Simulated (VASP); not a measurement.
# RaSbPt (P-6m2) in VASP: further runs

RaSbPt is run at these levels: PBE; tasks: single point, relaxation of shape and atoms at fixed volume.

All numbers are computed with VASP 6.6.1; they aren't measurements. Logs are shortened: lines on timing, memory, paths and dates and some standing lists are left out, and cuts for length are marked.

**1. The cell of the first run**

Symmetry: P-6m2, No. 187, hexagonal system. Conventional cell: a = 4.872 Å, b = 4.872 Å, c = 5.318 Å, α = 90.00°, β = 90.00°, γ = 120.00°. Within 5.1 Å of Ra (site symmetry -6m2) lie 6 Pt at 3.87 Å and 6 Sb at 3.87 Å and 6 Ra at 4.87 Å. Pt (site symmetry -6m2) has 3 Sb at 2.81 Å within 3.7 Å. Sb (site symmetry -6m2) has 3 Pt at 2.81 Å within 3.7 Å.

**2. Single point, PBE**

INCAR

```
SYSTEM = RaSbPt
  PREC = Accurate
  ENCUT = 520
  EDIFF = 1E-6
  ISMEAR = 0
  SIGMA = 0.05
  LREAL = .False.
  LASPH = .True.
  NELM = 100
  ALGO = Normal
  ISIF = 2
  LWAVE = .False.
  LCHARG = .False.
  GGA = PE
  NBANDS = 20
```

KPOINTS

```
regular mesh
0
Gamma
  4 4 4
  0 0 0
```

POSCAR

```
RaSbPt
1.0
    4.8719388193      0.0000000000      0.0000000000
   -2.4359694097      4.2192227832      0.0000000000
    0.0000000000      0.0000000000      5.3181875763
Ra Pt Sb
1 1 1
Direct
    0.0000000000      0.0000000000      0.0000000000
    0.3333333333      0.6666666667      0.5000000000
    0.6666666667      0.3333333333      0.5000000000
```

Potentials or basis: VASP PAW PBE potentials, release 64 (Ra_sv, Pt, Sb).

Run with:

```console
cat potpaw_PBE.64/Ra_sv/POTCAR potpaw_PBE.64/Pt/POTCAR potpaw_PBE.64/Sb/POTCAR > POTCAR
mpirun -np 1 vasp_std > vasp.out
```

OUTCAR:

```text
SYSTEM = RaSbPt
   PREC = Accurate
   ENCUT = 520
   EDIFF = 1E-6
   ISMEAR = 0
   LREAL = .False.
   LASPH = .True.
   NELM = 100
   ISIF = 2
   GGA = PE

 ion  position               nearest neighbor table
   1  0.000  0.000  0.000-
   2  0.333  0.667  0.500-   3 2.81   3 2.81   3 2.81
   3  0.667  0.333  0.500-   2 2.81   2 2.81   2 2.81

  LATTYP: Found a hexagonal cell.
 ALAT       =     4.8719388193
 C/A-ratio  =     1.0915957227

  Lattice vectors:

 A1 = (   4.8719388193,   0.0000000000,   0.0000000000)
 A2 = (  -2.4359694097,   4.2192227832,   0.0000000000)
 A3 = (   0.0000000000,   0.0000000000,   5.3181875763)

Analysis of symmetry for initial positions (statically):
=====================================================================
 Subroutine PRICEL returns:
 Original cell was already a primitive cell.

 Routine SETGRP: Setting up the symmetry group for a
 hexagonal supercell.

 Subroutine GETGRP returns: Found 12 space group operations
 (whereof 12 operations were pure point group operations)
 out of a pool of 24 trial point group operations.

The static configuration has the point symmetry D_3h.

Analysis of symmetry for dynamics (positions and initial velocities):
=====================================================================
 Subroutine PRICEL returns:
 Original cell was already a primitive cell.

 Routine SETGRP: Setting up the symmetry group for a
 hexagonal supercell.

 Subroutine GETGRP returns: Found 12 space group operations
 (whereof 12 operations were pure point group operations)
 out of a pool of 24 trial point group operations.

The dynamic configuration has the point symmetry D_3h.

 Subroutine INISYM returns: Found 12 space group operations
 (whereof 12 operations are pure point group operations),
 and found     1 'primitive' translations

----------------------------------------------------------------------------------------

                                     Primitive cell

  volume of cell :     109.3196

  direct lattice vectors                    reciprocal lattice vectors
     4.871938819  0.000000000  0.000000000     0.205257093  0.118505238  0.000000000
    -2.435969410  4.219222783  0.000000000     0.000000000  0.237010476  0.000000000
     0.000000000  0.000000000  5.318187576     0.000000000  0.000000000  0.188033984

  length of vectors
     4.871938819  4.871938819  5.318187576     0.237010476  0.237010476  0.188033984

  position of ions in fractional coordinates (direct lattice)
     0.000000000  0.000000000  0.000000000
     0.333333333  0.666666667  0.500000000
     0.666666667  0.333333333  0.500000000

  ion indices of the primitive-cell ions
   primitive index   ion index
                 1           1
                 2           2
                 3           3

----------------------------------------------------------------------------------------

 KPOINTS: regular mesh

Automatic generation of k-mesh.
 Grid dimensions read from file:
 generate k-points for:    4    4    4

 Generating k-lattice:

  Cartesian coordinates                     Fractional coordinates (reciprocal lattice)
     0.051314273  0.029626309  0.000000000     0.250000000 -0.000000000  0.000000000
     0.000000000  0.059252619  0.000000000     0.000000000  0.250000000  0.000000000
     0.000000000  0.000000000  0.047008496     0.000000000  0.000000000  0.250000000

  Length of vectors
     0.059252619  0.059252619  0.047008496

  Shift w.r.t. Gamma in fractional coordinates (k-lattice)
     0.000000000  0.000000000  0.000000000

 Subroutine IBZKPT returns following result:
 ===========================================

 Found     12 irreducible k-points:

 Following reciprocal coordinates:
            Coordinates               Weight
  0.000000  0.000000  0.000000      1.000000
  0.250000  0.000000  0.000000      6.000000
  0.500000  0.000000  0.000000      3.000000
  0.250000  0.250000  0.000000      6.000000
  0.000000  0.000000  0.250000      2.000000
  0.250000  0.000000  0.250000     12.000000
  0.500000  0.000000  0.250000      6.000000
  0.250000  0.250000  0.250000     12.000000
  0.000000  0.000000  0.500000      1.000000
  0.250000  0.000000  0.500000      6.000000
  0.500000  0.000000  0.500000      3.000000
  0.250000  0.250000  0.500000      6.000000
   k-points           NKPTS =     12   k-points in BZ     NKDIM =     12   number of bands    NBANDS=     20
   number of dos      NEDOS =    301   number of ions     NIONS =      3
   total plane-waves  NPLWV =  51840
   dimension x,y,z NGX =    36 NGY =   36 NGZ =   40
   dimension x,y,z NGXF=    72 NGYF=   72 NGZF=   80
   ions per type =               1   1   1
   NGX,Y,Z   is equivalent  to a cutoff of  12.28, 12.28, 12.50 a.u.
   NGXF,Y,Z  is equivalent  to a cutoff of  24.57, 24.57, 25.01 a.u.
 SYSTEM =  RaSbPt
   PREC   = accura    normal or accurate (medium, high low for compatibility)
   ISTART =      0    job   : 0-new  1-cont  2-samecut
   ICHARG =      2    charge: 1-file 2-atom 10-const
   ISPIN  =      1    spin polarized calculation?
   LNONCOLLINEAR =      F non collinear calculations
   LSORBIT =      F    spin-orbit coupling
   LASPH  =      T    aspherical Exc in radial PAW
   ENCUT  =  520.0 eV  38.22 Ry    6.18 a.u.   9.06  9.06  9.89*2*pi/ulx,y,z
   NELM   =    100;   NELMIN=  2; NELMDL= -5     # of ELM steps
   EDIFF  = 0.1E-05   stopping-criterion for ELM
   LREAL  =      F    real-space projection
   EDIFFG = 0.1E-04   stopping-criterion for IOM
   NSW    =      0    number of steps for IOM
   IBRION =     -1    ionic relax: 0-MD 1-quasi-New 2-CG
   NFREE  =      0    steps in history (QN), initial steepest desc. (CG)
   ISIF   =      2    stress and relaxation
   ISYM   =      2    0-nonsym 1-usesym 2-fastsym
   POTIM  = 0.5000    time-step for ionic-motion
   TEBEG  =    0.0;   TEEND  =   0.0 temperature during run
   PSTRESS=    0.0 pullay stress
   NELECT =      25.0000    total number of electrons
   NUPDOWN=      -1.0000    fix difference up-down
   EMIN   =  10.00;   EMAX   =-10.00  energy-range for DOS
[... 5 lines left out ...]
     AMIX     =   0.40;   BMIX     =  1.00
     AMIX_MAG =   1.60;   BMIX_MAG =  1.00
  volume/ion in A,a.u.               =      36.44       245.91
  Fermi-wavevector in a.u.,A,eV,Ry     =   1.001126  1.891854 13.636491  1.002254
  Thomas-Fermi vector in A             =   2.133528
   LORBIT       =      0    0 simple, 1 ext, 2 COOP (PROOUT), +10 PAW based schemes
   GGA     = PE    functional components
   LHFCALC =     F    Hartree Fock is set to
   AEXX    =    0.0000 exact exchange contribution
   IVDW    =     0    specifies the selected vdW correction
   LEPSILON=     F    determine dielectric tensor
   LRPA    =     F    only Hartree local field effects (RPA)
 non-spin polarized calculation
 Gauss-broadening in eV      SIGMA  =   0.05
  energy-cutoff  :      520.00
  volume of cell :      109.32
 maximum number of plane-waves:      2958
   NGX = 19   NGY = 19   NGZ = 19

 number of electron      25.0000000 magnetization

 Free energy of the ion-electron system (eV)
  ---------------------------------------------------
  ext. energy  EPLUGINS =         0.00000000
  ---------------------------------------------------
  free energy    TOTEN  =       -13.84757476 eV

  energy without entropy =      -13.84599003  energy(sigma->0) =      -13.84678240

 E-fermi :   4.5765     XC(G=0):  -9.0717

 val. band max:        4.5216056379   @ k =   0.2500   0.2500   0.0000
 cond. band min:       4.6313921187   @ k =   0.2500   0.0000   0.5000
 fundamental gap:      0.1097864808
 Fermi energy:         4.5764989073

 k-point     1 :       0.0000    0.0000    0.0000
  band No.  band energies     occupation
      1     -25.3894      2.00000
      2      -7.1005      2.00000
      3      -7.0293      2.00000
      4      -7.0293      2.00000
      5      -4.9024      2.00000
      6       1.0669      2.00000
[... 12 lines left out ...]
     19       8.9550      0.00000
     20       8.9550      0.00000

 k-point     2 :       0.2500    0.0000    0.0000
  band No.  band energies     occupation
      1     -25.3855      2.00000
      2      -7.2319      2.00000
      3      -7.0736      2.00000
      4      -7.0636      2.00000
      5      -4.4977      2.00000
      6       0.6045      2.00000
[... 12 lines left out ...]
     19       8.9426      0.00000
     20       9.5531      0.00000

 k-point     3 :       0.5000    0.0000    0.0000
  band No.  band energies     occupation
      1     -25.3814      2.00000
      2      -7.4000      2.00000
      3      -7.0973      2.00000
      4      -7.0461      2.00000
      5      -4.0724      2.00000
      6       0.2379      2.00000
[... 12 lines left out ...]
     19       9.8811      0.00000
     20       9.8950      0.00000

 k-point     4 :       0.2500    0.2500    0.0000
  band No.  band energies     occupation
      1     -25.3814      2.00000
      2      -7.3338      2.00000
      3      -7.1701      2.00000
      4      -7.0460      2.00000
      5      -4.0857      2.00000
      6       0.4481      2.00000
[... 12 lines left out ...]
     19      10.3482      0.00000
     20      10.4123      0.00000

 k-point     5 :       0.0000    0.0000    0.2500
  band No.  band energies     occupation
      1     -25.3888      2.00000
      2      -7.2730      2.00000
      3      -7.0238      2.00000
      4      -7.0238      2.00000
      5      -4.5919      2.00000
      6       1.0355      2.00000
[... 12 lines left out ...]
     19       8.7354      0.00000
     20       9.2998      0.00000
[... 77 lines left out ...]
      6       1.0062      2.00000
[... 12 lines left out ...]
     19       7.8447      0.00000
     20       8.7630      0.00000

 k-point    10 :       0.2500    0.0000    0.5000
  band No.  band energies     occupation
      1     -25.3842      2.00000
      2      -7.2949      2.00000
      3      -7.1668      2.00000
      4      -7.0523      2.00000
      5      -4.2711      2.00000
      6       0.8809      2.00000
[... 12 lines left out ...]
     19       9.7021      0.00000
     20      10.2423      0.00000

 k-point    11 :       0.5000    0.0000    0.5000
  band No.  band energies     occupation
      1     -25.3803      2.00000
      2      -7.3063      2.00000
      3      -7.1694      2.00000
      4      -7.0857      2.00000
      5      -4.2219      2.00000
      6       0.6072      2.00000
[... 12 lines left out ...]
     19      10.2091      0.00000
     20      10.8289      0.00000

 k-point    12 :       0.2500    0.2500    0.5000
  band No.  band energies     occupation
      1     -25.3803      2.00000
      2      -7.2543      2.00000
      3      -7.1731      2.00000
      4      -7.1418      2.00000
      5      -4.1997      2.00000
      6       0.4550      2.00000
[... 12 lines left out ...]
     19      10.2969      0.00000
     20      10.4923      0.00000

------------------------ aborting loop because EDIFF is reached ----------------------------------------

  FORCE on cell =-STRESS in cart. coord.  units (eV):
  Direction    XX          YY          ZZ          XY          YZ          ZX
  --------------------------------------------------------------------------------------
  -------------------------------------------------------------------------------------
  Total       -4.9925927     -4.9925927     -1.9982828      0.0000000     -0.0000000      0.0000000
  in kB      -73.1709659    -73.1709659    -29.2866437      0.0000000     -0.0000000      0.0000000
  external PRESSURE =     -58.5428585 kB  Pullay stress =       0.0000000 kB

 VOLUME and BASIS-vectors are now :
 -----------------------------------------------------------------------------
  energy-cutoff  :      520.00
  volume of cell :      109.32
      direct lattice vectors                 reciprocal lattice vectors
     4.871938819  0.000000000  0.000000000     0.205257093  0.118505238  0.000000000
    -2.435969410  4.219222783  0.000000000     0.000000000  0.237010476  0.000000000
     0.000000000  0.000000000  5.318187576     0.000000000  0.000000000  0.188033984

 POSITION                                       TOTAL-FORCE (eV/Angst)
 -----------------------------------------------------------------------------------
      0.00000      0.00000      0.00000         0.000000      0.000000      0.000000
     -0.00000      2.81282      2.65909        -0.000000      0.000000      0.000000
      2.43597      1.40641      2.65909         0.000000      0.000000      0.000000
 -----------------------------------------------------------------------------------
    total drift:                               -0.000000      0.000000     -0.000000

  FREE ENERGIE OF THE ION-ELECTRON SYSTEM (eV)
  ---------------------------------------------------
  free  energy   TOTEN  =       -13.8475747601 eV

  energy  without entropy=      -13.8459900311  energy(sigma->0) =      -13.84678240
```

Wall time 19 s (1 thread of AMD EPYC 9R45 (Zen 5), shared host); peak memory 0.21 GiB.

Results:

| Quantity | Value |
| --- | --- |
| Free energy | -13.8476 eV |
| Pressure | -5.9 GPa |
| Band gap on the k mesh | zero (an odd number of electrons rules out a gap without spin polarisation) |

Caveat: the k points lie up to 0.37 Å⁻¹ apart, too coarse for converged energies and pressures of a metal; spin-orbit coupling is left out, which moves the levels of the heavy elements.

**3. Single point, PBE**

This run uses another cell than the first one, of 31.93 Å³/atom.

INCAR

```
SYSTEM = RaSbPt
PREC = Accurate
ENCUT = 520
EDIFF = 1E-6
ISMEAR = 0
SIGMA = 0.05
LREAL = .FALSE.
LASPH = .TRUE.
NELM = 100
ALGO = Normal
ISIF = 2
LWAVE = .FALSE.
LCHARG = .FALSE.
GGA = PE
NBANDS = 20
```

KPOINTS

```
Automatic mesh
0
G
  8 8 8
  0 0 0
```

POSCAR

```
RaSbPt
1.0
    4.6304680568      0.0000000000      0.0000000000
   -2.3152340284      4.0101029686      0.0000000000
    0.0000000000      0.0000000000      5.1593502874
Ra Pt Sb
1 1 1
Direct
    0.0000000000      0.0000000000      0.0000000000
    0.3333333333      0.6666666667      0.5000000000
    0.6666666667      0.3333333333      0.5000000000
```

Potentials or basis: VASP PAW PBE potentials, release 64 (Ra_sv, Pt, Sb).

Run with:

```console
cat potpaw_PBE.64/Ra_sv/POTCAR potpaw_PBE.64/Pt/POTCAR potpaw_PBE.64/Sb/POTCAR > POTCAR
mpirun -np 1 vasp_std > vasp.out
```

Run time: 64 s. Hardware: 1 thread of AMD EPYC 9R45 (Zen 5), shared host; peak memory 0.28 GiB.

Results (log left out):

| Item | Value |
| --- | --- |
| Free energy | -14.1121 eV |
| Pressure | -0.3 GPa |
| Band gap on the k mesh | zero (an odd number of electrons rules out a gap without spin polarisation) |

Stress tensor (GPa, compression positive):
```
-0.29  0.00  0.00
 0.00 -0.29  0.00
 0.00  0.00 -0.19
```

Levels at points of the mesh, in eV from the Fermi level:
```tsv
k point	band 10	band 11	band 12	band 13	band 14	band 15
(0.00, 0.00, 0.00)	-2.19	-0.77	0.92	1.29	1.29	1.63
(0.50, 0.00, 0.00)	-2.30	-2.19	-0.28	-0.10	1.57	3.11
(0.00, 0.00, 0.50)	-2.23	-1.86	1.89	2.01	2.01	2.92
(0.50, 0.00, 0.50)	-2.12	-1.93	-0.95	-0.24	1.01	3.60
```

Caveat: spin-orbit coupling is left out, which moves the levels of the heavy elements.

**4. Relaxation of shape and atoms at fixed volume, PBE**

This run uses another cell than the first one, of 31.93 Å³/atom.

INCAR

```
PREC = Accurate
ENCUT = 600
EDIFF = 1E-7
ISMEAR = 0
SIGMA = 0.05
LREAL = F
LASPH = T
NELM = 100
ALGO = Normal
ISIF = 4
LWAVE = F
LCHARG = F
GGA = PE
IBRION = 2
NSW = 60
EDIFFG = -0.01
```

KPOINTS

```
regular mesh
0
Gamma
  8 8 8
```

POSCAR

```
RaSbPt
1.0
    4.6076123044      0.0000000000      0.0000000000
   -2.3038061522      3.9903093064      0.0000000000
    0.0000000000      0.0000000000      5.2106624614
Ra Pt Sb
1 1 1
Direct
    0.0000000000      0.0000000000      0.0000000000
    0.3333333333      0.6666666667      0.5000000000
    0.6666666667      0.3333333333      0.5000000000
```

Run with:

```console
cat potpaw_PBE.64/Ra_sv/POTCAR potpaw_PBE.64/Pt/POTCAR potpaw_PBE.64/Sb/POTCAR > POTCAR
mpirun -np 1 vasp_std > vasp.out
```

Run time: 3.3 min. Hardware: 1 thread of AMD EPYC 9R45 (Zen 5), shared host; peak memory 0.34 GiB.

It converged, with:

```
Free energy               : -14.1117 eV
Energy gained by relaxing : 0.7 meV/atom
Ionic steps               : 4
Pressure after relaxing   : -0.2 GPa
Band gap on the k mesh    : zero (an odd number of electrons rules out a gap without spin polarisation)
```

Step by step:
| step | energy change (eV) | largest force (eV/Å) | pressure (GPa) | volume (Å³) |
| --- | --- | --- | --- | --- |
| 1 | 0.0000 | 0.0000 | -0.03 | 95.80 |
| 2 | -0.0019 | 0.0000 | -0.16 | 95.80 |
| 3 | -0.0016 | 0.0000 | -0.33 | 95.80 |
| 4 | -0.0021 | 0.0000 | -0.24 | 95.80 |

Final structure:
```cif
data_structure
_symmetry_space_group_name_H-M 'P 1'
_symmetry_Int_Tables_number 1
_cell_length_a 4.6286
_cell_length_b 4.6286
_cell_length_c 5.1636
_cell_angle_alpha 90.000
_cell_angle_beta 90.000
_cell_angle_gamma 120.000
_cell_volume 95.80
loop_
_atom_site_label
_atom_site_type_symbol
_atom_site_fract_x
_atom_site_fract_y
_atom_site_fract_z
_atom_site_occupancy
Ra1 Ra 0.00000 0.00000 0.00000 1
Pt1 Pt 0.33333 0.66667 0.50000 1
Sb1 Sb 0.66667 0.33333 0.50000 1
```

Levels at points of the mesh, in eV from the Fermi level:
| k point | band 9 | band 10 | band 11 | band 12 | band 13 | band 14 | band 15 | band 16 |
| --- | --- | --- | --- | --- | --- | --- | --- | --- |
| (0.00, 0.00, 0.00) | -2.19 | -2.19 | -0.78 | 0.93 | 1.29 | 1.29 | 1.62 | 4.81 |
| (0.50, 0.00, 0.00) | -2.39 | -2.30 | -2.19 | -0.28 | -0.10 | 1.57 | 3.10 | 3.64 |
| (0.00, 0.00, 0.50) | -2.23 | -2.23 | -1.86 | 1.89 | 2.01 | 2.01 | 2.91 | 3.55 |
| (0.50, 0.00, 0.50) | -2.21 | -2.12 | -1.93 | -0.95 | -0.24 | 1.01 | 3.61 | 4.97 |

Caveat: spin-orbit coupling is left out, which moves the levels of the heavy elements.

**5. The runs side by side**

```tsv
task	cell	k mesh	cutoff (eV)	gap on the mesh (eV)	pressure (GPa)
single point	a = 4.872, b = 4.872, c = 5.318 Å, angles 90.0, 90.0, 120.0°, 3 atoms	4 × 4 × 4	520	none	-5.9
single point	a = 4.630, b = 4.630, c = 5.159 Å, angles 90.0, 90.0, 120.0°, 3 atoms	8 × 8 × 8	520	none	-0.3
relaxation of shape and atoms at fixed volume	relaxed from a = 4.608, b = 4.608, c = 5.211 Å, angles 90.0, 90.0, 120.0°, 3 atoms	8 × 8 × 8	600	none	-0.2
```

Alike in all rows: level PBE; potentials or basis VASP PAW PBE potentials, release 64 (Ra_sv, Pt, Sb); no spin polarisation; smearing gaussian 0.05 eV.

Caveats: some runs use coarse meshes; spin-orbit coupling is left out, which moves the levels of the heavy elements.

Absolute energies hang on the potentials; compare differences alone.

The gap in the log of VASP goes by the Fermi energy; the results here count the filled bands.